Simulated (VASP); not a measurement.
Set up this calculation in VASP 6.6.1, as the native input.

```
Task                   : single point
Functional             : PBEsol
Potentials or basis    : VASP PAW PBE potentials, release 64 (Cu, O)
Cutoff                 : 600 eV
k mesh                 : 8 × 8 × 8
Occupations            : gaussian, width 0.02 eV
Spin                   : no spin polarisation
Dipole correction      : no
Further INCAR settings : ALGO = Normal; EDIFF = 1e-06; NBANDS = 37
```

The structure of Cu2O lies in POSCAR:

```
Cu2O
1.0
    4.3490233870      0.0000000000      0.0000000000
    0.0000000000      4.1906851569      0.0000000000
    0.0000000000      0.0000000000      4.1906851569
Cu O
4 2
Direct
    0.2500000000      0.2500000000      0.2500000000
    0.2500000000      0.7500000000      0.7500000000
    0.7500000000      0.7500000000      0.2500000000
    0.7500000000      0.2500000000      0.7500000000
    0.0000000000      0.0000000000      0.0000000000
    0.5000000000      0.5000000000      0.5000000000
```

This cell differs from its parent crystal: uniaxial strain along a: +3.0 %.

The input as run:

INCAR

```
SYSTEM = Cu2O
  PREC = Accurate
  ENCUT = 600
  EDIFF = 1E-6
  ISMEAR = 0
  SIGMA = 0.02
  LREAL = .FALSE.
  LASPH = .TRUE.
  NELM = 120
  ALGO = Normal
  ISIF = 2
  LWAVE = .FALSE.
  LCHARG = .FALSE.
  GGA = PS
  NBANDS = 37
  GGA_COMPAT = .FALSE.
```

KPOINTS

```
regular mesh
0
G
  8 8 8
  0 0 0
```

Potentials or basis: VASP PAW PBE potentials, release 64 (Cu, O).

Run with:

```sh
$ cat potpaw_PBE.64/Cu/POTCAR potpaw_PBE.64/O/POTCAR > POTCAR
$ mpirun -np 1 vasp_std > vasp.out
```

Results of the run:

The pressure is -1.1 GPa. The band gap on the k mesh is 0.50 eV.

Caveat: the cell differs from its parent crystal (uniaxial strain along a: +3.0 %); semilocal functionals underestimate gaps, and a narrow one can read as zero; the PAW data sets were made with another functional, which shifts forces and pressure a little.

Wall time 9.6 min on 1 thread of Oxide Virtual Turin-like Processor (shared host), peak memory 0.3 GiB.
